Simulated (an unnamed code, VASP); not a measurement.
**HgTe: VASP beside the unnamed code**

```
Hg Te
1.0
     2.96643   -3.47839    0.00000
     2.96643    3.47839    0.00000
     0.00000    0.00000    5.87818
Hg Te
2 2
Cartesian
  2.9664 0.9691 4.4086
  2.9664 -0.9691 1.4695
  2.9664 -2.0027 4.4086
  2.9664 2.0027 1.4695
```

Alike in both runs: task single point; functional PBE; k mesh 10 × 10 × 8; occupations gaussian, width 0.15 eV; no spin polarisation.

|  | VASP | unnamed code |
| --- | --- | --- |
| version | VASP 6.6.1 | unnamed code |
| potentials or method | VASP PAW PBE potentials, release 64 (Hg, Te) | scalar-relativistic, plane waves, PAW |
| plane-wave cutoff (eV) | 500 | 700 |
| valence electrons in the cell | 36 | 72 |

```tsv
	VASP	unnamed code	unnamed code less VASP
gap on the k mesh at the Fermi level (eV)	none	none	-
pressure (GPa)	-0.3	-0.4	-0.07
traceless stress, the component that is largest in VASP (GPa)	0.61	0.61	+0.001
rms of the force components (eV/Å)	0.066	0.065	-0.0007
```

Atom by atom the forces differ by 0.005 eV/Å (rms over components). A gap of «none» marks a metal or a gap that the smearing closes. VASP's potentials hold 36 valence electrons a cell and the unnamed code's 72, so a difference there can come from the potentials and not from the codes.

Spin-orbit coupling is off throughout.

Cost of the runs:

|  | VASP | unnamed code |
| --- | --- | --- |
| wall time | not given | 124 s |
| run on | 1 core | 2 threads |
| processor | virtual AMD Turin | Intel Xeon at 2.5 GHz (Skylake/Cascade Lake) |
| launch command | `mpirun -np 1 vasp_std > vasp.out` | `dft run input.yaml --threads 2 --pin off --max-ram 5120MiB --backend cpu --events-out ev --progress --plain --runs-dir out` |

Each time is that of a single run on a shared host, so it is rough. A time includes anything else that the run computed. The unnamed code was a development build. These times show the scale of the cost.
